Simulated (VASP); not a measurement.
# GaSb (F-43m) in VASP: a series of runs

Runs on GaSb. Level: LDA. Tasks: single point.

All numbers are computed with VASP 6.6.1; they aren't measurements. Logs are shortened: lines on timing, memory, paths and dates and some standing lists are left out, and cuts for length are marked.

## 1. The cell of the first run

Symmetry: F-43m, No. 216, cubic system. The conventional cell has a = 6.049 Å, b = 6.049 Å, c = 6.049 Å, α = 90.00°, β = 90.00°, γ = 90.00°. Ga (site symmetry -43m) has 4 Sb at 2.62 Å within 3.5 Å. Sb (site symmetry -43m) has 4 Ga at 2.62 Å within 3.5 Å.

## 2. Single point, LDA

Contents of INCAR:

```
PREC     = Accurate       # precision mode
ENCUT    = 500            # plane-wave cutoff, eV
EDIFF    = 1E-6           # SCF threshold, eV
ISMEAR   = 0              # smearing method
SIGMA    = 0.1            # smearing width, eV
LREAL    = F              # projectors in reciprocal space
LASPH    = T              # aspherical terms in the spheres
NELM     = 120            # most SCF steps
ALGO     = Normal         # electronic algorithm
ISIF     = 2              # what is computed and relaxed
LWAVE    = F              # write WAVECAR
LCHARG   = F              # write CHGCAR
GGA      = CA             # functional
NBANDS   = 16             # bands
GGA_COMPAT= F
```

Contents of KPOINTS:

```
regular mesh
0
Gamma
  10 10 10
```

Contents of POSCAR:

```
GaSb
1.0
    0.0000000000      3.0246095680      3.0246095680
    3.0246095680      0.0000000000      3.0246095680
    3.0246095680      3.0246095680      0.0000000000
Ga Sb
1 1
Direct
    0.0000000000      0.0000000000      0.0000000000
    0.2500000000      0.2500000000      0.2500000000
```

Potentials or basis: VASP PAW LDA potentials, release 64 (Ga_d, Sb).

The run is started by

```
$ cat potpaw_LDA.64/Ga_d/POTCAR potpaw_LDA.64/Sb/POTCAR > POTCAR
$ mpirun -np 1 vasp_std > vasp.out
```

OUTCAR:

```text
PREC = Accurate
   ENCUT = 500
   EDIFF = 1E-6
   ISMEAR = 0
   LREAL = F
   LASPH = T
   NELM = 120
   ISIF = 2
   GGA = CA

 ion  position               nearest neighbor table
   1  0.000  0.000  0.000-   2 2.62   2 2.62   2 2.62   2 2.62
   2  0.250  0.250  0.250-   1 2.62   1 2.62   1 2.62   1 2.62

  LATTYP: Found a face centered cubic cell.
 ALAT       =     6.0492191360

  Lattice vectors:

 A1 = (   0.0000000000,   3.0246095680,   3.0246095680)
 A2 = (   3.0246095680,   0.0000000000,   3.0246095680)
 A3 = (   3.0246095680,   3.0246095680,   0.0000000000)

Analysis of symmetry for initial positions (statically):
=====================================================================
 Subroutine PRICEL returns:
 Original cell was already a primitive cell.

 Routine SETGRP: Setting up the symmetry group for a
 face centered cubic supercell.

 Subroutine GETGRP returns: Found 24 space group operations
 (whereof 24 operations were pure point group operations)
 out of a pool of 48 trial point group operations.

The static configuration has the point symmetry T_d .

Analysis of symmetry for dynamics (positions and initial velocities):
=====================================================================
 Subroutine PRICEL returns:
 Original cell was already a primitive cell.

 Routine SETGRP: Setting up the symmetry group for a
 face centered cubic supercell.

 Subroutine GETGRP returns: Found 24 space group operations
 (whereof 24 operations were pure point group operations)
 out of a pool of 48 trial point group operations.

The dynamic configuration has the point symmetry T_d .

 Subroutine INISYM returns: Found 24 space group operations
 (whereof 24 operations are pure point group operations),
 and found     1 'primitive' translations

----------------------------------------------------------------------------------------

                                     Primitive cell

  volume of cell :      55.3398

  direct lattice vectors                    reciprocal lattice vectors
     0.000000000  3.024609568  3.024609568    -0.165310593  0.165310593  0.165310593
     3.024609568  0.000000000  3.024609568     0.165310593 -0.165310593  0.165310593
     3.024609568  3.024609568  0.000000000     0.165310593  0.165310593 -0.165310593

  length of vectors
     4.277443872  4.277443872  4.277443872     0.286326345  0.286326345  0.286326345

  position of ions in fractional coordinates (direct lattice)
     0.000000000  0.000000000  0.000000000
     0.250000000  0.250000000  0.250000000

[... 76 lines left out ...]
   EDIFF  = 0.1E-05   stopping-criterion for ELM
   LREAL  =      F    real-space projection
   EDIFFG = 0.1E-04   stopping-criterion for IOM
   NSW    =      0    number of steps for IOM
   IBRION =     -1    ionic relax: 0-MD 1-quasi-New 2-CG
   NFREE  =      0    steps in history (QN), initial steepest desc. (CG)
   ISIF   =      2    stress and relaxation
   ISYM   =      2    0-nonsym 1-usesym 2-fastsym
   POTIM  = 0.5000    time-step for ionic-motion
   TEBEG  =    0.0;   TEEND  =   0.0 temperature during run
   PSTRESS=    0.0 pullay stress
   NELECT =      18.0000    total number of electrons
   NUPDOWN=      -1.0000    fix difference up-down
   EMIN   =  10.00;   EMAX   =-10.00  energy-range for DOS
   EFERMI =   0.00;   METHOD = LEGACY
   ISMEAR =     0;   SIGMA  =   0.10  broadening in eV -4-tet -1-fermi 0-gaus
   EFERMI_NEDOS =   21; number of points for ismear=-14 and -15
   IALGO  =     38    algorithm
   IMIX   =      4    mixing-type and parameters
     AMIX     =   0.40;   BMIX     =  1.00
     AMIX_MAG =   1.60;   BMIX_MAG =  1.00
  volume/ion in A,a.u.               =      27.67       186.73
  Fermi-wavevector in a.u.,A,eV,Ry     =   1.125865  2.127576 17.246366  1.267572
  Thomas-Fermi vector in A             =   2.262544
   LORBIT       =      0    0 simple, 1 ext, 2 COOP (PROOUT), +10 PAW based schemes
   GGA     = CA    functional components
   LHFCALC =     F    Hartree Fock is set to
   AEXX    =    0.0000 exact exchange contribution
   IVDW    =     0    specifies the selected vdW correction
   LEPSILON=     F    determine dielectric tensor
   LRPA    =     F    only Hartree local field effects (RPA)
 non-spin polarized calculation
 Gauss-broadening in eV      SIGMA  =   0.10
  energy-cutoff  :      500.00
  volume of cell :       55.34
 maximum number of plane-waves:      1422
   NGX = 15   NGY = 15   NGZ = 15

 number of electron      17.9999989 magnetization

 Free energy of the ion-electron system (eV)
  ---------------------------------------------------
  ext. energy  EPLUGINS =         0.00000000
  ---------------------------------------------------
  free energy    TOTEN  =        -8.67221650 eV

  energy without entropy =       -8.67208528  energy(sigma->0) =       -8.67215089

 E-fermi :   5.1216     XC(G=0):  -9.5434

 val. band max:        5.0344508444   @ k =   0.0000   0.0000   0.0000
 cond. band min:       5.1531012678   @ k =   0.0000   0.0000   0.0000
 fundamental gap:      0.1186504234
 Fermi energy:         5.1216032180

 k-point     1 :       0.0000    0.0000    0.0000
  band No.  band energies     occupation
      1     -10.1801      2.00000
      2     -10.1801      2.00000
      3     -10.1801      2.00000
      4     -10.1254      2.00000
      5     -10.1254      2.00000
      6      -6.7226      2.00000
[... 433 lines left out ...]
      3     -10.1589      2.00000
      4     -10.1351      2.00000
      5     -10.1224      2.00000
      6      -5.0418      2.00000
[... 8 lines left out ...]
     15      15.3777      0.00000
     16      15.5069      0.00000

 [... further k-points ...]

------------------------ aborting loop because EDIFF is reached ----------------------------------------

  FORCE on cell =-STRESS in cart. coord.  units (eV):
  Direction    XX          YY          ZZ          XY          YZ          ZX
  --------------------------------------------------------------------------------------
  -------------------------------------------------------------------------------------
  Total        0.0612702      0.0612702      0.0612702      0.0000000      0.0000000     -0.0000000
  in kB        1.7738702      1.7738702      1.7738702      0.0000000      0.0000000     -0.0000000
  external PRESSURE =       1.7738702 kB  Pullay stress =       0.0000000 kB

 VOLUME and BASIS-vectors are now :
 -----------------------------------------------------------------------------
  energy-cutoff  :      500.00
  volume of cell :       55.34
      direct lattice vectors                 reciprocal lattice vectors
     0.000000000  3.024609568  3.024609568    -0.165310593  0.165310593  0.165310593
     3.024609568  0.000000000  3.024609568     0.165310593 -0.165310593  0.165310593
     3.024609568  3.024609568  0.000000000     0.165310593  0.165310593 -0.165310593

 POSITION                                       TOTAL-FORCE (eV/Angst)
 -----------------------------------------------------------------------------------
      0.00000      0.00000      0.00000        -0.000000      0.000000      0.000000
      1.51230      1.51230      1.51230         0.000000     -0.000000     -0.000000
 -----------------------------------------------------------------------------------
    total drift:                                0.000000      0.000000      0.000001

  FREE ENERGIE OF THE ION-ELECTRON SYSTEM (eV)
  ---------------------------------------------------
  free  energy   TOTEN  =        -8.6722165021 eV

  energy  without entropy=       -8.6720852769  energy(sigma->0) =       -8.67215089
```

OSZICAR:

```text
N       E                     dE             d eps       ncg     rms          rms(c)
DAV:   1     0.838932194552E+02    0.83893E+02   -0.84513E+03  1504   0.138E+03
DAV:   2    -0.195308983673E+01   -0.85846E+02   -0.82754E+02  1840   0.306E+02
DAV:   3    -0.867276491741E+01   -0.67197E+01   -0.67076E+01  1768   0.663E+01
DAV:   4    -0.879841936651E+01   -0.12565E+00   -0.12564E+00  1920   0.102E+01
DAV:   5    -0.880119522949E+01   -0.27759E-02   -0.27758E-02  1872   0.137E+00    0.343E+00
DAV:   6    -0.870946133794E+01    0.91734E-01   -0.72670E-02  2272   0.421E+00    0.199E+00
DAV:   7    -0.867239155552E+01    0.37070E-01   -0.51690E-02  1768   0.175E+00    0.295E-01
DAV:   8    -0.867214384567E+01    0.24771E-03   -0.47691E-03  1864   0.802E-01    0.105E-01
DAV:   9    -0.867222281457E+01   -0.78969E-04   -0.34372E-04  1848   0.159E-01    0.420E-02
DAV:  10    -0.867221460209E+01    0.82125E-05   -0.18536E-05  1976   0.377E-02    0.141E-02
DAV:  11    -0.867221653611E+01   -0.19340E-05   -0.44472E-06  1744   0.193E-02    0.565E-03
DAV:  12    -0.867221650212E+01    0.33988E-07   -0.22121E-07  1080   0.360E-03
   1 F= -.86722165E+01 E0= -.86721509E+01  d E =-.131225E-03
```

It took 22 s on 1 thread of Intel Xeon 8481C, shared host; peak memory 0.18 GiB.

Results:

- Free energy: -8.6722 eV
- Pressure: 0.2 GPa
- Band gap on the k mesh: 0.12 eV

Caveat: semilocal functionals underestimate gaps, and a narrow one can read as zero; spin-orbit coupling is left out, which moves the levels of the heavy elements. A k mesh can miss the band edges.

## 3. Single point, LDA

Contents of INCAR:

```
SYSTEM = GaSb
PREC = Accurate
ENCUT = 500
EDIFF = 1E-6
ISMEAR = 0
SIGMA = 0.01
LREAL = .FALSE.
LASPH = .TRUE.
NELM = 120
ALGO = Normal
ISIF = 2
LWAVE = .FALSE.
LCHARG = .TRUE.
LELF = .TRUE.
LVHAR = .TRUE.
NBANDS = 16
GGA_COMPAT = .FALSE.
```

Contents of KPOINTS:

```
regular mesh
0
G
  10 10 10
  0 0 0
```

POSCAR is that of step 2.

Potentials or basis: VASP PAW LDA potentials, release 64 (Ga_d, Sb).

The run is started by

```
$ cat potpaw_LDA.64/Ga_d/POTCAR potpaw_LDA.64/Sb/POTCAR > POTCAR
$ mpirun -np 1 vasp_std > vasp.out
```

Run time: 32 s. Hardware: 1 thread of Intel Xeon (Emerald Rapids), shared host; peak memory 0.18 GiB.

Results (log left out):

- Free energy: -8.6722 eV
- Pressure: 0.2 GPa
- Band gap on the k mesh: 0.12 eV

Levels at points of the mesh, in eV from the valence-band top:
| k point | band 6 | band 7 | band 8 | band 9 | band 10 | band 11 | band 12 | band 13 |
| --- | --- | --- | --- | --- | --- | --- | --- | --- |
| (0.00, 0.00, 0.00) | -11.76 | 0.00 | 0.00 | 0.00 | 0.12 | 2.74 | 2.74 | 2.74 |
| (0.50, 0.00, 0.00) | -10.05 | -6.57 | -1.21 | -1.21 | 0.37 | 3.71 | 3.71 | 6.29 |
| (0.50, 0.50, 0.00) | -9.17 | -7.01 | -2.70 | -2.70 | 0.79 | 1.10 | 8.80 | 8.80 |

Caveat: semilocal functionals underestimate gaps, and a narrow one can read as zero; spin-orbit coupling is left out, which moves the levels of the heavy elements. A k mesh can miss the band edges.

(Part 1 of 2 ends here.)
